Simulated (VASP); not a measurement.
# ZrWN (an interface model) in VASP: single point with PBE

Aim: the single point of ZrWN (an interface model) with PBE.

Program: VASP 6.6.1. These are calculated values, not measurements. Logs are shortened: lines on timing, memory, paths and dates and some standing lists are left out, and cuts for length are marked.

## (1) The cell of the first run

The cell holds layers of an interface, 12 atoms: a = 3.249 Å, b = 3.249 Å, c = 26.386 Å, α = 90.00°, β = 90.00°, γ = 90.00°.

## (2) Single point, PBE

INCAR reads:

```
SYSTEM = ZrWN
ALGO     = Normal         ! electronic algorithm
DIPOL    = 0.5 0.5 0.459
EDIFF    = 1E-6           ! SCF threshold, eV
ENCUT    = 520            ! plane-wave cutoff, eV
GGA      = PE             ! functional
GGA_COMPAT= .FALSE.      
IDIPOL   = 3            
ISIF     = 2              ! what is computed and relaxed
ISMEAR   = 1              ! smearing method
LASPH    = .TRUE.         ! aspherical terms in the spheres
LCHARG   = .FALSE.        ! write CHGCAR
LDIPOL   = .TRUE.       
LREAL    = .FALSE.        ! projectors in reciprocal space
LWAVE    = .FALSE.        ! write WAVECAR
NBANDS   = 74             ! bands
NELM     = 120            ! most SCF steps
NELMDL   = -8           
PREC     = Accurate       ! precision mode
SIGMA    = 0.1            ! smearing width, eV
```

KPOINTS reads:

```
k-points
0
G
  7 7 1
  0 0 0
```

POSCAR reads:

```
ZrWN
1.0
    3.2492474847      0.0000000000      0.0000000000
    0.0000000000      3.2492474847      0.0000000000
    0.0000000000      0.0000000000     26.3863722089
Zr N W
4 4 4
Direct
    0.0000000000      0.0000000000      0.2273901070
    0.5000000000      0.5000000000      0.3134351900
    0.0000000000      0.0000000000      0.3984593643
    0.5000000000      0.5000000000      0.4868773338
    0.5000000000      0.5000000000      0.2273901070
    0.0000000000      0.0000000000      0.3088650330
    0.5000000000      0.5000000000      0.4016225824
    0.0000000000      0.0000000000      0.4847393262
    0.5000000000      0.0000000000      0.5834843969
    0.0000000000      0.5000000000      0.6328256053
    0.5000000000      0.0000000000      0.6986999136
    1.0000000000      0.5000000000      0.7469292503
```

Potentials or basis: VASP PAW PBE potentials, release 64 (Zr_sv, N, W_sv).

Run with:

```sh
cat potpaw_PBE.64/Zr_sv/POTCAR potpaw_PBE.64/N/POTCAR potpaw_PBE.64/W_sv/POTCAR > POTCAR
mpirun -np 1 vasp_std > vasp.out
```

OUTCAR:

```text
SYSTEM = ZrWN
   EDIFF = 1E-6
   ENCUT = 520
   GGA = PE
   ISIF = 2
   ISMEAR = 1
   LASPH = .TRUE.
   LREAL = .FALSE.
   NELM = 120
   NELMDL = -8
   PREC = Accurate

 ion  position               nearest neighbor table
   1  0.000  0.000  0.227-   6 2.15   5 2.30   5 2.30   5 2.30   5 2.30   2 3.23   2 3.23   2 3.23
                             2 3.23
   2  0.500  0.500  0.313-   5 2.27   6 2.30   6 2.30   6 2.30   6 2.30   7 2.33   3 3.21   3 3.21
                             3 3.21   3 3.21   1 3.23   1 3.23   1 3.23   1 3.23
   3  0.000  0.000  0.398-   8 2.28   7 2.30   7 2.30   7 2.30   7 2.30   6 2.36   2 3.21   2 3.21
                             2 3.21   2 3.21   4 3.27   4 3.27   4 3.27   4 3.27
   4  0.500  0.500  0.487-   7 2.25   8 2.30   8 2.30   8 2.30   8 2.30   9 3.02   9 3.02   3 3.27
                             3 3.27   3 3.27   3 3.27
   5  0.500  0.500  0.227-   2 2.27   1 2.30   1 2.30   1 2.30   1 2.30
   6  0.000  0.000  0.309-   1 2.15   2 2.30   2 2.30   2 2.30   2 2.30   3 2.36
   7  0.500  0.500  0.402-   4 2.25   3 2.30   3 2.30   3 2.30   3 2.30   2 2.33
   8  0.000  0.000  0.485-   3 2.28   4 2.30   4 2.30   4 2.30   4 2.30
   9  0.500  0.000  0.583-  10 2.64  10 2.64  10 2.64  10 2.64   4 3.02   4 3.02  11 3.04
  10  0.000  0.500  0.633-   9 2.64   9 2.64   9 2.64   9 2.64  11 2.88  11 2.88  11 2.88  11 2.88
                            12 3.01
  11  0.500  0.000  0.699-  12 2.63  12 2.63  12 2.63  12 2.63  10 2.88  10 2.88  10 2.88  10 2.88
                             9 3.04
  12  0.000  0.500  0.747-  11 2.63  11 2.63  11 2.63  11 2.63  10 3.01

  LATTYP: Found a simple tetragonal cell.
 ALAT       =     3.2492474847
 C/A-ratio  =     8.1207640640

  Lattice vectors:

 A1 = (   3.2492474847,   0.0000000000,   0.0000000000)
 A2 = (   0.0000000000,   3.2492474847,   0.0000000000)
 A3 = (   0.0000000000,   0.0000000000,  26.3863722089)

Analysis of symmetry for initial positions (statically):
=====================================================================
 Subroutine PRICEL returns:
 Original cell was already a primitive cell.

 Routine SETGRP: Setting up the symmetry group for a
 simple tetragonal supercell.

 Subroutine GETGRP returns: Found  4 space group operations
 (whereof  4 operations were pure point group operations)
 out of a pool of 16 trial point group operations.

The static configuration has the point symmetry C_2v.

Analysis of symmetry for dynamics (positions and initial velocities):
=====================================================================
[... 141 lines left out ...]
     AMIX_MAG =   1.60;   BMIX_MAG =  1.00
  volume/ion in A,a.u.               =      23.21       156.66
  Fermi-wavevector in a.u.,A,eV,Ry     =   1.249972  2.362105 21.258153  1.562430
  Thomas-Fermi vector in A             =   2.383988
   LORBIT       =      0    0 simple, 1 ext, 2 COOP (PROOUT), +10 PAW based schemes
   GGA     = PE    functional components
   LHFCALC =     F    Hartree Fock is set to
   AEXX    =    0.0000 exact exchange contribution
   IVDW    =     0    specifies the selected vdW correction
   LEPSILON=     F    determine dielectric tensor
   LRPA    =     F    only Hartree local field effects (RPA)
 non-spin polarized calculation
 Methfessel and Paxton  Order N= 1 SIGMA  =   0.10
  energy-cutoff  :      520.00
  volume of cell :      278.58
 maximum number of plane-waves:      7570
   NGX = 13   NGY = 13   NGZ = 99

 dipolmoment           0.000000      0.000000     -0.004974 electrons x Angstroem

 number of electron     123.9999996 magnetization

 dipolmoment           0.000000      0.000000      0.104085 electrons x Angstroem

 Free energy of the ion-electron system (eV)
  ---------------------------------------------------
  ext. energy  EPLUGINS =         0.00000000
  ---------------------------------------------------
  free energy    TOTEN  =      -127.17758493 eV

  energy without entropy =     -127.17037936  energy(sigma->0) =     -127.17518307

 E-fermi :   5.4107     XC(G=0):  -8.4083

 val. band max:        5.4039214619   @ k =   0.2857   0.2857   0.0000
 cond. band min:       5.4132280638   @ k =   0.0000   0.2857   0.0000
 fundamental gap:      0.0093066019
 Fermi energy:         5.4106983968

 k-point     1 :       0.0000    0.0000    0.0000
  band No.  band energies     occupation
      1     -68.4725      2.00000
      2     -68.4064      2.00000
      3     -68.2476      2.00000
      4     -68.1109      2.00000
      5     -44.5024      2.00000
      6     -44.1423      2.00000
[... 1221 lines left out ...]
     73       8.3679      0.00000
     74       8.4383      0.00000

------------------------ aborting loop because EDIFF is reached ----------------------------------------

 vacuum level on the upper side and lower side of the slab       (xc-potential included)         0.283        -1.377

  FORCE on cell =-STRESS in cart. coord.  units (eV):
  Direction    XX          YY          ZZ          XY          YZ          ZX
  --------------------------------------------------------------------------------------
  -------------------------------------------------------------------------------------
  Total       -5.8798763     -5.7918795      0.3582612      0.0000000      0.0000000      0.0000000
  in kB      -33.8168773    -33.3107824      2.0604645      0.0000000      0.0000000      0.0000000
  external PRESSURE =     -21.6890651 kB  Pullay stress =       0.0000000 kB

 VOLUME and BASIS-vectors are now :
 -----------------------------------------------------------------------------
  energy-cutoff  :      520.00
  volume of cell :      278.58
      direct lattice vectors                 reciprocal lattice vectors
     3.249247485  0.000000000  0.000000000     0.307763568  0.000000000  0.000000000
     0.000000000  3.249247485  0.000000000     0.000000000  0.307763568  0.000000000
     0.000000000  0.000000000 26.386372209     0.000000000  0.000000000  0.037898351

 POSITION                                       TOTAL-FORCE (eV/Angst)
 -----------------------------------------------------------------------------------
      0.00000      0.00000      6.00000         0.000000      0.000000      0.991136
      1.62462      1.62462      8.27042         0.000000      0.000000      0.055228
      0.00000      0.00000     10.51390         0.000000      0.000000     -0.082231
      1.62462      1.62462     12.84693         0.000000      0.000000     -0.039766
      1.62462      1.62462      6.00000         0.000000      0.000000     -1.044792
      0.00000      0.00000      8.14983         0.000000      0.000000      0.044837
      1.62462      1.62462     10.59736         0.000000      0.000000     -0.016928
      0.00000      0.00000     12.79051         0.000000      0.000000      0.055626
      1.62462      0.00000     15.39604         0.000000      0.000000     -0.045276
      0.00000      1.62462     16.69797         0.000000      0.000000      0.044861
      1.62462      0.00000     18.43616         0.000000      0.000000     -0.033388
      0.00000      1.62462     19.70875         0.000000      0.000000      0.070694
 -----------------------------------------------------------------------------------
    total drift:                                0.000000      0.000000      0.000955

  FREE ENERGIE OF THE ION-ELECTRON SYSTEM (eV)
  ---------------------------------------------------
  free  energy   TOTEN  =      -127.1775849333 eV

  energy  without entropy=     -127.1703793556  energy(sigma->0) =     -127.17518307

 vacuum level on the upper side and lower side of the slab         8.972         7.278
```

stdout:

```text
POSCAR found type information on POSCAR ZrN W
 POSCAR found :  3 types and      12 ions
 scaLAPACK will be used
 LDA part: xc-table for (Slater+PW92), standard interpolation
 POSCAR, INCAR and KPOINTS ok, starting setup
 FFT: planning ... GRIDC
 FFT: planning ... GRID_SOFT
 FFT: planning ... GRID
 WAVECAR not read
 entering main loop
```

It took 16 min on 1 thread of Oxide Virtual Turin-like, shared host; peak memory 0.46 GiB.

What came out:

```
Free energy            : -127.1776 eV
Largest force          : 1.045 eV/Å
Band gap on the k mesh : zero (bands 62 and 63 overlap by 1.31 eV)
```

Forces in eV/Å, atoms in the order of the input:
```
Zr   0.000  0.000  0.991
Zr   0.000  0.000  0.055
Zr   0.000  0.000 -0.082
Zr   0.000  0.000 -0.040
N    0.000  0.000 -1.045
N    0.000  0.000  0.045
N    0.000  0.000 -0.017
N    0.000  0.000  0.056
W    0.000  0.000 -0.045
W    0.000  0.000  0.045
W    0.000  0.000 -0.033
W    0.000  0.000  0.071
```

Levels at points of the mesh, in eV from the Fermi level:
| k point | band 60 | band 61 | band 62 | band 63 | band 64 | band 65 |
| --- | --- | --- | --- | --- | --- | --- |
| (0.00, 0.00, 0.00) | -0.66 | -0.65 | -0.43 | -0.27 | -0.25 | -0.17 |

Caveat: spin-orbit coupling is left out, which moves the levels of the heavy elements.
